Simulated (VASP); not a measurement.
Crystal: ZnSb2C.

```
CELL_PARAMETERS angstrom
3.89306 0.00000 0.00000
-1.94653 3.37149 0.00000
0.00000 0.00000 6.69599
ATOMIC_POSITIONS crystal
Zn 0.33333 0.66667 0.00956
C 0.66667 0.33333 0.50782
Sb 0.33333 0.66667 0.39816
Sb 0.66667 0.33333 0.83446
```

Base run:

* Program: VASP 6.6.1
* Functional: PBE
* Potentials or basis: VASP PAW PBE potentials, release 64 (Zn, C, Sb)
* Cutoff: 600 eV
* k mesh: 6 × 6 × 4
* Occupations: methfessel-paxton, width 0.001 eV
* Spin: no spin polarisation

Its results: band gap on the k mesh zero (bands 13 and 14 overlap by 1.99 eV); pressure 1.7 GPa; largest force 0.169 eV/Å.

Question: The run is repeated on the same cell with these changes: functional from PBE to PBEsol; occupations from methfessel-paxton, width 0.001 eV to fermi-dirac, width 0.02 eV. What comes out?

Answer: Band gap on the k mesh zero (bands 13 and 14 overlap by 2.01 eV); pressure -1.4 GPa; largest force 0.119 eV/Å.

Caveats: spin-orbit coupling is left out, which moves the levels of the heavy elements; the PAW data sets were made with another functional, which shifts forces and pressure a little (at least some runs).

Wall time of the runs with 4 atoms in the input: PBEsol single point, 46 s; PBE single point, 74 s. They ran on one MPI rank of Intel Xeon 8481C. Launch command: `mpirun -np 1 vasp_std > vasp.out`. Each time covers all that its run computed. The hosts were shared, so the times are rough.
